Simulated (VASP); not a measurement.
A run of VASP 6.6.1:

The input INCAR:

```
SYSTEM = B
PREC = Accurate
ENCUT = 520
EDIFF = 1E-6
ISMEAR = 0
SIGMA = 0.1
LREAL = .False.
LASPH = .True.
NELM = 100
ALGO = Normal
ISIF = 2
LWAVE = .False.
LCHARG = .True.
GGA = PE
LELF = .True.
LVHAR = .True.
NBANDS = 12
```

File KPOINTS:

```
Automatic mesh
0
Gamma
  9 9 6
  0 0 0
```

Contents of POSCAR:

```
B
1.0
    2.8646566639      0.0000000000      0.0000000000
   -1.4323283319      2.4808654440      0.0000000000
    0.0000000000      0.0000000000      2.8142916660
B
3
Direct
    0.3333333333      0.6666666667      0.5000000000
    0.0000000000      0.0000000000      0.0000000000
    0.6666666667      0.3333333333      0.5000000000
```

Potentials or basis: VASP PAW PBE potentials, release 64 (B).

Command:

```bash
$ cat potpaw_PBE.64/B/POTCAR > POTCAR
$ mpirun -np 1 vasp_std > vasp.out
```

Hardware: 1 thread of Intel(R) Xeon(R) Platinum 8259CL CPU @ 2.50GHz (Skylake/Cascade Lake), with other jobs on the host.

**Question.** How long does it take, and how much memory?

**Answer.** Run time: 15 s on 1 thread of Intel(R) Xeon(R) Platinum 8259CL CPU @ 2.50GHz (Skylake/Cascade Lake), with other jobs on the host, peak memory 0.13 GiB. Counts: scf iterations 11, k points 48.
